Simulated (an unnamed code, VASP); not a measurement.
Two plane-wave programs on SnO

```
Sn O
1.0
     3.35500    0.00000    0.00000
     0.00000    5.67410    0.00000
     0.00000    0.00000    4.22197
Sn O
2 2
Direct
  0.00000 0.23191 0.51314
  0.50000 0.76809 0.01314
  0.00000 0.89125 0.73686
  0.50000 0.10875 0.23686
```

Alike in both runs: task single point; functional PBEsol; k mesh 4 × 2 × 4; no spin polarisation.

|  | VASP | unnamed code |
| --- | --- | --- |
| version | VASP 6.6.1 | unnamed code |
| potentials or method | VASP PAW PBE potentials, release 64 (Sn_d, O_h), cutoff 1340 eV | plane waves, PAW |
| occupations | gaussian, width 0.01 eV | fixed |
| valence electrons in the cell | 40 | 40 |

```csv
,VASP,unnamed code,unnamed code less VASP
pressure (GPa),-3.1,-3.2,-0.15
"traceless stress, the component that is largest in VASP (GPa)",-0.55,-0.56,-0.014
rms of the force components (eV/Å),0.157,0.186,+0.0281
```

VASP's potentials were made for PBE, not for PBEsol. Atom by atom the forces differ by 0.030 eV/Å (rms over components).

The k mesh is coarse, so the values compare programs but aren't converged.
